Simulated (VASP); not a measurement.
# FeSi16 (a cell with a defect) in VASP: notebook

FeSi16 (a cell with a defect) is run at these levels: PBEsol; tasks: single point.

All numbers are computed with VASP 6.6.1; they aren't measurements. Logs are shortened: lines on timing, memory, paths and dates and some standing lists are left out, and cuts for length are marked.

### 1 The cell of the first run

The cell holds a defect, 17 atoms: a = 7.679 Å, b = 7.679 Å, c = 7.679 Å, α = 60.00°, β = 60.00°, γ = 60.00°.

### 2 Single point, PBEsol, collinear spin, ferromagnetic start

File INCAR:

```
SYSTEM = FeSi16
PREC     = Accurate       ! precision mode
ENCUT    = 520            ! plane-wave cutoff, eV
EDIFF    = 1E-7           ! SCF threshold, eV
ISMEAR   = -1             ! smearing method
SIGMA    = 0.02           ! smearing width, eV
LREAL    = Auto         
LASPH    = .TRUE.         ! aspherical terms in the spheres
NELM     = 150            ! most SCF steps
ALGO     = Normal         ! electronic algorithm
ISIF     = 2              ! what is computed and relaxed
LWAVE    = .FALSE.        ! write WAVECAR
LCHARG   = .FALSE.        ! write CHGCAR
ISPIN    = 2              ! spin polarisation
MAGMOM   = 0 0 0 0 0 0 0 0 0 0 0 0 0 0 0 0 1.54 ! initial moments
LORBIT   = 11             ! projections on sites
LMAXMIX  = 4              ! l up to which the mixer works
GGA      = PS             ! functional
NBANDS   = 54             ! bands
```

File KPOINTS:

```
Automatic mesh
0
G
  2 2 2
  0 0 0
```

File POSCAR:

```
FeSi16
1.0
    0.0000000000      5.4300000000      5.4300000000
    5.4300000000      0.0000000000      5.4300000000
    5.4300000000      5.4300000000      0.0000000000
Si Fe
16 1
Direct
   -0.0379097606     -0.0326058932      0.0482596685
    0.1348895028      0.0868232044      0.1610036832
    0.0096777164     -0.0015009208      0.5238029466
    0.1144106814      0.1277440147      0.6729189687
    0.0242541436      0.4507734807     -0.0191712707
    0.0377071823      0.6063075506      0.1998987109
    0.0581031308      0.5003683241      0.5638305709
    0.2071639042      0.6335174954      0.6452670350
    0.4904511971     -0.0060313076      0.0190699816
    0.5886556169      0.1438489871      0.1495580110
    0.5020349908     -0.0138029466      0.5203222836
    0.6313996317      0.1153038674      0.6299631676
    0.4257366483      0.5076335175      0.0700276243
    0.6245580110      0.6275598527      0.1076519337
    0.5705156538      0.4873664825      0.4551381215
    0.6229650092      0.6031491713      0.6577348066
    0.8085267035      0.3912891344     -0.1359668508
```

Potentials or basis: VASP PAW PBE potentials, release 64 (Si, Fe).

Command:

```bash
$ cat potpaw_PBE.64/Si/POTCAR potpaw_PBE.64/Fe/POTCAR > POTCAR
$ mpirun -np 1 vasp_std > vasp.out
```

OUTCAR:

```text
SYSTEM = FeSi16
   PREC = Accurate
   ENCUT = 520
   EDIFF = 1E-7
   ISMEAR = -1
   LREAL = Auto
   LASPH = .TRUE.
   NELM = 150
   ISIF = 2
   ISPIN = 2
   LORBIT = 11
   GGA = PS

 ion  position               nearest neighbor table
   1  0.962  0.967  0.048-   6 2.28  10 2.37   4 2.39   2 2.55  17 2.69
   2  0.135  0.087  0.161-   9 2.24   3 2.29   5 2.32   1 2.55
   3  0.010  0.998  0.524-   2 2.29   8 2.36  12 2.38   4 2.41
   4  0.114  0.128  0.673-   1 2.39   3 2.41   7 2.41  11 2.44  17 2.56
   5  0.024  0.451  0.981-   8 2.31   2 2.32  14 2.53  17 2.53   6 2.56   7 2.92
   6  0.038  0.606  0.200-   1 2.28  13 2.44   7 2.56   5 2.56
   7  0.058  0.500  0.564-  17 2.22   8 2.30   4 2.41   6 2.56  16 2.80   5 2.92
   8  0.207  0.634  0.645-   7 2.30   5 2.31   3 2.36  15 2.37  16 3.13
   9  0.490  0.994  0.019-   2 2.24  14 2.31  10 2.38  12 2.44
  10  0.589  0.144  0.150-  13 2.30  11 2.34   1 2.37   9 2.38  17 2.57
  11  0.502  0.986  0.520-  12 2.31  10 2.34  16 2.40   4 2.44
  12  0.631  0.115  0.630-  11 2.31  15 2.37   3 2.38   9 2.44
  13  0.426  0.508  0.070-  10 2.30  14 2.32   6 2.44  17 2.47  16 2.62
  14  0.625  0.628  0.108-  15 2.22   9 2.31  13 2.32   5 2.53  17 2.64
  15  0.571  0.487  0.455-  14 2.22   8 2.37  12 2.37  16 2.40
  16  0.623  0.603  0.658-  17 2.13  15 2.40  11 2.40  13 2.62   7 2.80   8 3.13
  17  0.809  0.391  0.864-  16 2.13   7 2.22  13 2.47   5 2.53   4 2.56  10 2.57  14 2.64   1 2.69

  LATTYP: Found a face centered cubic cell.
 ALAT       =    10.8600000000

  Lattice vectors:

 A1 = (   0.0000000000,   5.4300000000,   5.4300000000)
 A2 = (   5.4300000000,   0.0000000000,   5.4300000000)
 A3 = (   5.4300000000,   5.4300000000,   0.0000000000)

Analysis of symmetry for initial positions (statically):
=====================================================================
 Subroutine PRICEL returns:
 Original cell was already a primitive cell.

 Routine SETGRP: Setting up the symmetry group for a
 face centered cubic supercell.

 Subroutine GETGRP returns: Found  1 space group operations
 (whereof  1 operations were pure point group operations)
 out of a pool of 48 trial point group operations.

The static configuration has the point symmetry C_1 .

Analysis of symmetry for dynamics (positions and initial velocities):
=====================================================================
 Subroutine PRICEL returns:
 Original cell was already a primitive cell.

 Routine SETGRP: Setting up the symmetry group for a
 face centered cubic supercell.

 Subroutine GETGRP returns: Found  1 space group operations
 (whereof  1 operations were pure point group operations)
 out of a pool of 48 trial point group operations.

The dynamic configuration has the point symmetry C_1 .

Analysis of structural, dynamic, and magnetic symmetry:
=====================================================================
 Subroutine PRICEL returns:
 Original cell was already a primitive cell.

 Routine SETGRP: Setting up the symmetry group for a
 face centered cubic supercell.

 Subroutine GETGRP returns: Found  1 space group operations
 (whereof  1 operations were pure point group operations)
 out of a pool of 48 trial point group operations.

The overall configuration has the point symmetry C_1 .

 Subroutine INISYM returns: Found  1 space group operations
 (whereof  1 operations are pure point group operations),
 and found     1 'primitive' translations

----------------------------------------------------------------------------------------

                                     Primitive cell

  volume of cell :     320.2060

  direct lattice vectors                    reciprocal lattice vectors
     0.000000000  5.430000000  5.430000000    -0.092081031  0.092081031  0.092081031
     5.430000000  0.000000000  5.430000000     0.092081031 -0.092081031  0.092081031
     5.430000000  5.430000000  0.000000000     0.092081031  0.092081031 -0.092081031

  length of vectors
     7.679179644  7.679179644  7.679179644     0.159489025  0.159489025  0.159489025

  position of ions in fractional coordinates (direct lattice)
     0.962090239  0.967394107  0.048259669
     0.134889503  0.086823204  0.161003683
     0.009677716  0.998499079  0.523802947
     0.114410681  0.127744015  0.672918969
     0.024254144  0.450773481  0.980828729
     0.037707182  0.606307551  0.199898711
[... 9 lines left out ...]
     0.622965009  0.603149171  0.657734807
     0.808526704  0.391289134  0.864033149
[... 64 lines left out ...]
   NGXF,Y,Z  is equivalent  to a cutoff of  25.98, 25.98, 25.98 a.u.
 SYSTEM =  FeSi16
   PREC   = accura    normal or accurate (medium, high low for compatibility)
   ISTART =      0    job   : 0-new  1-cont  2-samecut
   ICHARG =      2    charge: 1-file 2-atom 10-const
   ISPIN  =      2    spin polarized calculation?
   LNONCOLLINEAR =      F non collinear calculations
   LSORBIT =      F    spin-orbit coupling
   LASPH  =      T    aspherical Exc in radial PAW
   ENCUT  =  520.0 eV  38.22 Ry    6.18 a.u.  14.28 14.28 14.28*2*pi/ulx,y,z
   NELM   =    150;   NELMIN=  2; NELMDL= -5     # of ELM steps
   EDIFF  = 0.1E-06   stopping-criterion for ELM
   LREAL  =      T    real-space projection
   EDIFFG = 0.1E-05   stopping-criterion for IOM
   NSW    =      0    number of steps for IOM
   IBRION =     -1    ionic relax: 0-MD 1-quasi-New 2-CG
   NFREE  =      0    steps in history (QN), initial steepest desc. (CG)
   ISIF   =      2    stress and relaxation
   ISYM   =      2    0-nonsym 1-usesym 2-fastsym
   POTIM  = 0.5000    time-step for ionic-motion
   TEBEG  =    0.0;   TEEND  =   0.0 temperature during run
   PSTRESS=    0.0 pullay stress
   NELECT =      72.0000    total number of electrons
   NUPDOWN=      -1.0000    fix difference up-down
   EMIN   =  10.00;   EMAX   =-10.00  energy-range for DOS
   EFERMI =   0.00;   METHOD = LEGACY
   ISMEAR =    -1;   SIGMA  =   0.02  broadening in eV -4-tet -1-fermi 0-gaus
   EFERMI_NEDOS =   21; number of points for ismear=-14 and -15
   IALGO  =     38    algorithm
   IMIX   =      4    mixing-type and parameters
     AMIX     =   0.40;   BMIX     =  1.00
     AMIX_MAG =   1.60;   BMIX_MAG =  1.00
  volume/ion in A,a.u.               =      18.84       127.11
  Fermi-wavevector in a.u.,A,eV,Ry     =   0.995503  1.881228 13.483726  0.991026
  Thomas-Fermi vector in A             =   2.127527
   LORBIT       =     11    0 simple, 1 ext, 2 COOP (PROOUT), +10 PAW based schemes
   GGA     = PS    functional components
   LHFCALC =     F    Hartree Fock is set to
   AEXX    =    0.0000 exact exchange contribution
   IVDW    =     0    specifies the selected vdW correction
   LEPSILON=     F    determine dielectric tensor
   LRPA    =     F    only Hartree local field effects (RPA)
 spin polarized calculation
  energy-cutoff  :      520.00
  volume of cell :      320.21
 maximum number of plane-waves:      8646
 NGX is ok and might be reduce to    60

 number of electron      72.0000002 magnetization       0.4429984

 Free energy of the ion-electron system (eV)
  ---------------------------------------------------
  ext. energy  EPLUGINS =         0.00000000
  ---------------------------------------------------
  free energy    TOTEN  =       -96.49442730 eV

  energy without entropy =      -96.48600924  energy(sigma->0) =      -96.49021827

 E-fermi :   6.2135     XC(G=0):  -9.8774

 val. band max:        6.2089793786   @ k =   0.0000   0.5000   0.5000
 cond. band min:       6.2502253559   @ k =   0.0000   0.0000   0.5000
 fundamental gap:      0.0412459772
 Fermi energy:         6.2134662364

 spin component 1

 k-point     1 :       0.0000    0.0000    0.0000
  band No.  band energies     occupation
      1      -6.0418      1.00000
      2      -3.8550      1.00000
      3      -3.6791      1.00000
      4      -3.4913      1.00000
      5      -3.4445      1.00000
      6      -2.2062      1.00000
[... 397 lines left out ...]
     47       9.7652      0.00000
     48       9.9571      0.00000
 Fermi energy:         6.2134662364

 spin component 2

 k-point     1 :       0.0000    0.0000    0.0000
  band No.  band energies     occupation
      1      -6.0326      1.00000
      2      -3.8481      1.00000
      3      -3.6672      1.00000
      4      -3.4834      1.00000
      5      -3.4345      1.00000
      6      -2.1980      1.00000
[... 397 lines left out ...]
     47       9.7777      0.00000
     48       9.9689      0.00000
 [bands above 48 left out]

------------------------ aborting loop because EDIFF is reached ----------------------------------------

  FORCE on cell =-STRESS in cart. coord.  units (eV):
  Direction    XX          YY          ZZ          XY          YZ          ZX
  --------------------------------------------------------------------------------------
  -------------------------------------------------------------------------------------
  Total       -6.1501379      0.2360079     -1.2591744     -1.4136592     -2.3766156     -0.1661725
  in kB      -30.7727248      1.1808851     -6.3003833     -7.0733610    -11.8915931     -0.8314579
  external PRESSURE =     -11.9640743 kB  Pullay stress =       0.0000000 kB

 VOLUME and BASIS-vectors are now :
 -----------------------------------------------------------------------------
  energy-cutoff  :      520.00
  volume of cell :      320.21
      direct lattice vectors                 reciprocal lattice vectors
     0.000000000  5.430000000  5.430000000    -0.092081031  0.092081031  0.092081031
     5.430000000  0.000000000  5.430000000     0.092081031 -0.092081031  0.092081031
     5.430000000  5.430000000  0.000000000     0.092081031  0.092081031 -0.092081031

 POSITION                                       TOTAL-FORCE (eV/Angst)
 -----------------------------------------------------------------------------------
      5.51500      5.48620     10.47710         0.750813     -0.019785      1.940037
      1.34570      1.60670      1.20390        -0.447223     -1.375839     -1.028381
      8.26610      2.89680      5.47440         0.699192      0.513690     -0.013414
      4.34760      4.27520      1.31490        -0.045810     -0.226202     -0.253690
      7.77360      5.45760      2.57940         0.974225     -0.355315     -0.474308
      4.37770      1.29020      3.49700        -0.433792      0.885686     -0.373688
[... 9 lines left out ...]
      6.84660      6.95420      6.65780        -0.170146     -0.743693      0.408167
      6.81640      9.08200      6.51500         1.133285      1.683207     -0.580411
 -----------------------------------------------------------------------------------
    total drift:                               -0.007617      0.007581     -0.005789

  FREE ENERGIE OF THE ION-ELECTRON SYSTEM (eV)
  ---------------------------------------------------
  free  energy   TOTEN  =       -96.4944272958 eV

  energy  without entropy=      -96.4860092415  energy(sigma->0) =      -96.49021827

 total charge

# of ion       s       p       d       tot
------------------------------------------
    1        0.748   0.897   0.000   1.645
    2        0.756   0.945   0.000   1.701
    3        0.750   0.927   0.000   1.677
    4        0.739   0.899   0.000   1.638
    5        0.748   0.882   0.000   1.629
    6        0.796   0.816   0.000   1.612
[... 9 lines left out ...]
   16        0.780   0.844   0.000   1.624
   17        0.433   0.495   6.603   7.531
--------------------------------------------------
tot         12.555  14.992   6.603  34.150

 magnetization (x)

# of ion       s       p       d       tot
------------------------------------------
    1        0.000   0.006   0.000   0.007
    2        0.000   0.002   0.000   0.002
    3        0.000   0.001   0.000   0.001
    4       -0.000  -0.001   0.000  -0.001
    5       -0.001   0.004   0.000   0.003
    6        0.002   0.004   0.000   0.006
[... 9 lines left out ...]
   16       -0.001   0.004   0.000   0.003
   17        0.005   0.004   0.310   0.318
--------------------------------------------------
tot          0.004   0.051   0.310   0.365
```

Run time: 30 min. Hardware: 1 thread of Oxide Virtual Turin-like, shared host; peak memory 0.68 GiB.

What came out:

- Free energy: -96.4944 eV
- Pressure: -1.2 GPa
- Largest force: 2.111 eV/Å
- Net moment: 0.44 μB per cell
- Site moments: Si +0.01, +0.00, -0.00 (each value once); Fe +0.32 μB
- Valence electrons inside the program's atomic spheres: Si 1.65, 1.70, 1.68, 1.64, 1.63, 1.61, 1.69, 1.67, 1.62 (each value once); Fe 7.53

Forces on the atoms (eV/Å):
```
Si   0.751 -0.020  1.940
Si  -0.447 -1.376 -1.028
Si   0.699  0.514 -0.013
Si  -0.046 -0.226 -0.254
Si   0.974 -0.355 -0.474
Si  -0.434  0.886 -0.374
Si  -0.747 -1.310 -0.864
Si  -0.198 -0.115  0.612
Si  -0.668  0.004  1.430
Si  -0.442 -0.052 -0.397
Si   0.171  0.013 -0.626
Si   0.391  0.683  0.167
Si  -0.465 -0.643  0.245
Si  -1.548 -0.349  0.535
Si   1.044  1.408 -0.727
Si  -0.170 -0.744  0.408
Fe   1.133  1.683 -0.580
```

Caveat: the k points lie up to 0.50 Å⁻¹ apart; the PAW data sets were made with another functional, which shifts forces and pressure a little.

### 3 Single point, PBEsol, collinear spin, ferromagnetic start

Edit INCAR of step 2 so:

```diff
@@ -3,3 +3,3 @@
 ENCUT    = 520            ! plane-wave cutoff, eV
-EDIFF    = 1E-7           ! SCF threshold, eV
+EDIFF    = 1E-6           ! SCF threshold, eV
 ISMEAR   = -1             ! smearing method
```

File KPOINTS:

```
regular mesh
0
G
  2 2 2
  0 0 0
```

File POSCAR:

```
FeSi16
1.0
    0.0000000000      5.4300000000      5.4300000000
    5.4300000000      0.0000000000      5.4300000000
    5.4300000000      5.4300000000      0.0000000000
Si Fe
16 1
Direct
   -0.0054511971      0.0139779006      0.0260957643
    0.1431307551      0.1090791897      0.1407366483
    0.0195119705     -0.0005248619      0.5264180479
    0.1024769797      0.1559944751      0.6552209945
    0.0060220994      0.4963351750      0.0005524862
    0.0758011050      0.6371639042      0.1576795580
   -0.0239226519      0.5422099448      0.5336832413
    0.1678084715      0.6270534070      0.6109760589
    0.5340699816     -0.0341068140      0.0002762431
    0.5988489871      0.1094014733      0.1617955801
    0.4878360958     -0.0114088398      0.5497329650
    0.6560681400      0.1051289134      0.6359208103
    0.4410220994      0.4714456722      0.0178913444
    0.6180570902      0.5875230203      0.1192173112
    0.5423296501      0.4674861878      0.5090147330
    0.6145488029      0.6137200737      0.6540147330
    0.8218416206      0.3641068140     -0.0826519337
```

Potentials or basis: VASP PAW PBE potentials, release 64 (Si, Fe).

Command:

```bash
$ cat potpaw_PBE.64/Si/POTCAR potpaw_PBE.64/Fe/POTCAR > POTCAR
$ mpirun -np 1 vasp_std > vasp.out
```

It took 33 min on 1 thread of Oxide Virtual Turin-like, shared host; peak memory 0.7 GiB.

Results (log left out):

* Free energy: -97.4594 eV
* Pressure: -1.0 GPa
* Largest force: 1.556 eV/Å
* Net moment: 0.50 μB per cell
* Site moments: Si +0.00, -0.00, +0.01 (each value once); Fe +0.45 μB
* Valence electrons inside the program's atomic spheres: Si 1.70, 1.66, 1.69, 1.67, 1.64, 1.68, 1.65, 1.73 (each value once); Fe 7.48

Forces on the atoms (eV/Å):
```
Si  -0.570  0.076 -1.446
Si   0.859  0.530  0.961
Si  -0.895 -0.283  0.533
Si  -0.056  0.055  0.571
Si  -1.157 -0.256 -0.216
Si   0.382 -0.117  0.282
Si  -1.092  0.382 -0.292
Si   1.030  0.958 -0.146
Si   0.565  0.066 -0.974
Si   0.015  0.450  0.141
Si  -0.072 -0.687  0.270
Si  -0.225 -0.114 -0.558
Si   0.216  0.481  0.246
Si   0.725  0.530  0.038
Si  -0.260 -1.460  0.462
Si   0.498  0.029 -0.260
Fe   0.039 -0.642  0.386
```

Stress tensor (GPa, compression positive):
```
-1.31 -0.12  0.79
-0.12 -1.24  1.02
 0.79  1.02 -0.32
```

Levels at points of the mesh, in eV from the Fermi level:
Spin up:
| k point | band 33 | band 34 | band 35 | band 36 | band 37 | band 38 | band 39 | band 40 |
| --- | --- | --- | --- | --- | --- | --- | --- | --- |
| (0.00, 0.00, 0.00) | -0.65 | -0.45 | -0.22 | -0.12 | 0.17 | 0.34 | 0.38 | 0.74 |
| (0.50, 0.00, 0.00) | -1.01 | -0.65 | -0.57 | -0.20 | 0.19 | 0.65 | 0.92 | 1.13 |
| (0.00, 0.50, 0.00) | -1.05 | -0.71 | -0.43 | -0.38 | -0.17 | 0.97 | 1.09 | 1.20 |
| (0.00, 0.00, 0.50) | -0.84 | -0.77 | -0.56 | -0.27 | 0.06 | 0.86 | 1.06 | 1.09 |
| (0.50, 0.50, 0.50) | -0.75 | -0.60 | -0.41 | -0.13 | 0.11 | 0.72 | 1.03 | 1.17 |
| (0.50, 0.50, 0.00) | -0.98 | -0.91 | -0.55 | -0.44 | 0.31 | 0.81 | 1.19 | 1.68 |
| (0.00, 0.50, 0.50) | -1.10 | -0.88 | -0.50 | -0.33 | -0.04 | 0.79 | 1.08 | 1.80 |
| (0.50, 0.00, 0.50) | -0.92 | -0.87 | -0.63 | -0.43 | 0.11 | 0.86 | 1.21 | 1.69 |
Spin down:
| k point | band 34 | band 35 | band 36 | band 37 | band 38 | band 39 |
| --- | --- | --- | --- | --- | --- | --- |
| (0.00, 0.00, 0.00) | -0.43 | -0.15 | -0.02 | 0.28 | 0.39 | 0.40 |
| (0.50, 0.00, 0.00) | -0.49 | -0.37 | 0.03 | 0.36 | 0.68 | 0.95 |
| (0.00, 0.50, 0.00) | -0.52 | -0.33 | -0.15 | 0.03 | 1.01 | 1.10 |
| (0.00, 0.00, 0.50) | -0.56 | -0.36 | -0.09 | 0.23 | 0.92 | 1.09 |
| (0.50, 0.50, 0.50) | -0.45 | -0.25 | 0.09 | 0.20 | 0.77 | 1.05 |
| (0.50, 0.50, 0.00) | -0.54 | -0.27 | -0.22 | 0.53 | 0.86 | 1.24 |
| (0.00, 0.50, 0.50) | -0.65 | -0.31 | -0.09 | 0.30 | 0.84 | 1.13 |
| (0.50, 0.00, 0.50) | -0.51 | -0.37 | -0.25 | 0.33 | 0.92 | 1.26 |

Caveat: the k points lie up to 0.50 Å⁻¹ apart; the PAW data sets were made with another functional, which shifts forces and pressure a little.
